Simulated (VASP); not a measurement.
Write the native input for VASP 6.6.1 that does the following.

```yaml
Task: single point
Functional: r2SCAN
Potentials_or_basis: VASP PAW PBE potentials, release 64 (Si)
Cutoff: 550 eV
k_mesh: 8 × 8 × 8
Occupations: gaussian, width 0.01 eV
Spin: no spin polarisation
Dipole_correction: no
Further_INCAR_settings: ALGO = Normal; EDIFF = 1e-06; NBANDS = 11
```

Crystal: Si.

```
CELL_PARAMETERS angstrom
0.00000 2.72217 2.72217
2.72217 0.00000 2.72217
2.72217 2.72217 0.00000
ATOMIC_POSITIONS crystal
Si 0.00000 0.00000 0.00000
Si 0.25000 0.25000 0.25000
```

The input as run:

POSCAR

```
Si
1.0
    0.0000000000      2.7221696684      2.7221696684
    2.7221696684      0.0000000000      2.7221696684
    2.7221696684      2.7221696684      0.0000000000
Si
2
Direct
    0.0000000000      0.0000000000      0.0000000000
    0.2500000000      0.2500000000      0.2500000000
```

INCAR.step1

```
ALGO = Normal
EDIFF = 1E-5
ENCUT = 550
GGA = PE
GGA_COMPAT = F
ISMEAR = 0
LASPH = T
LCHARG = F
LREAL = F
LWAVE = T
NBANDS = 11
NELM = 120
PREC = Accurate
SIGMA = 0.01
```

INCAR.step2

```
ALGO = Normal
EDIFF = 1E-6
ENCUT = 550
GGA_COMPAT = F
ISIF = 2
ISMEAR = 0
ISTART = 1
LASPH = T
LCHARG = F
LMIXTAU = T
LREAL = F
LWAVE = F
METAGGA = R2SCAN
NBANDS = 11
NELM = 120
PREC = Accurate
SIGMA = 0.01
```

KPOINTS

```
k-points
0
Gamma
  8 8 8
```

Potentials or basis: VASP PAW PBE potentials, release 64 (Si).

Command:

```console
$ cat potpaw_PBE.64/Si/POTCAR > POTCAR
$ cp INCAR.step1 INCAR
$ mpirun -np 1 vasp_std > vasp.out
$ cp INCAR.step2 INCAR
$ mpirun -np 1 vasp_std > vasp.out
```

It gave:

```
Pressure               : -0.2 GPa
Band gap on the k mesh : 0.83 eV (least direct gap 2.75 eV)
```

Caveat: the PAW data sets were made with another functional, which shifts forces and pressure a little.

Run time: 35 s on 1 thread of Intel Xeon 8481C, with other jobs on the host, peak memory 0.16 GiB.
